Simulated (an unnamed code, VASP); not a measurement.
## One calculation of ReBi3, two programs

Contents of INCAR:

```
PREC = Accurate
ENCUT = 520
EDIFF = 1E-6
ISMEAR = 0
SIGMA = 0.1
LREAL = F
LASPH = T
NELM = 100
ALGO = Fast
ISIF = 2
LWAVE = F
LCHARG = F
GGA = PE
NBANDS = 34
```

File KPOINTS:

```
regular mesh
0
Gamma
  4 4 4
```

The input POSCAR:

```
ReBi3
1.0
    4.7061216098      0.0000000000      0.0000000000
    0.0000000000      4.7061216098      0.0000000000
    0.0000000000      0.0000000000      4.7061216098
Re Bi
1 3
Direct
    0.0000000000      0.0000000000      0.0000000000
    0.0000000000      0.5000000000      0.5000000000
    0.5000000000      0.0000000000      0.5000000000
    0.5000000000      0.5000000000      0.0000000000
```

Input for the unnamed code:

```yaml
crystal:
  lattice:
    - [4.7061216098, 0.0, 0.0]
    - [0.0, 4.7061216098, 0.0]
    - [0.0, 0.0, 4.7061216098]
  atoms:
    - { symbol: Re, position: [0.0, 0.0, 0.0] }
    - { symbol: Bi, position: [0.0, 0.5, 0.5] }
    - { symbol: Bi, position: [0.5, 0.0, 0.5] }
    - { symbol: Bi, position: [0.5, 0.5, 0.0] }
basis:
  ecutwfc: 420
kpoints:
  mp_grid: { grid: [4, 4, 4] }
hamiltonian:
  xc: pbe
scf:
  occupations: { method: gaussian, width: 0.1 }
  lower_state_search: "off"
output:
  forces: true
  stress: true
  eigenvalues: true
```

Alike in both runs: task single point; functional PBE; k mesh 4 × 4 × 4; occupations gaussian, width 0.1 eV; no spin polarisation.

|  | VASP | unnamed code |
| --- | --- | --- |
| version | VASP 6.6.1 | unnamed code |
| potentials or method | VASP PAW PBE potentials, release 64 (Re, Bi_d) | scalar-relativistic, plane waves, PAW |
| plane-wave cutoff (eV) | 520 | 420 |
| valence electrons in the cell | 52 | 60 |

|  | VASP | unnamed code | unnamed code less VASP |
| --- | --- | --- | --- |
| gap on the k mesh at the Fermi level (eV) | none | none | - |
| pressure (GPa) | -1.1 | -1.0 | +0.10 |

A gap of «none» marks a metal or a gap that the smearing closes. VASP's potentials hold 52 valence electrons a cell and the unnamed code's 60, so a difference there can come from the potentials and not from the codes.

Neither program's run includes spin-orbit coupling.

Run times:

|  | unnamed code | VASP |
| --- | --- | --- |
| wall time | 3.7 s | not given |
| run on | 1 thread | 1 core |
| processor | Arm Neoverse V1 | AMD EPYC 7R43 (Zen 3) |
| launch command | `dft run input.yaml --threads 1 --pin off --max-ram 2560MiB --backend cpu --events-out ev --progress --plain --runs-dir out` | `mpirun -np 1 vasp_std > vasp.out` |

Each time is that of a single run on a host shared with other jobs, which can slow it. A time includes anything else that the run computed. The unnamed code was a development build.
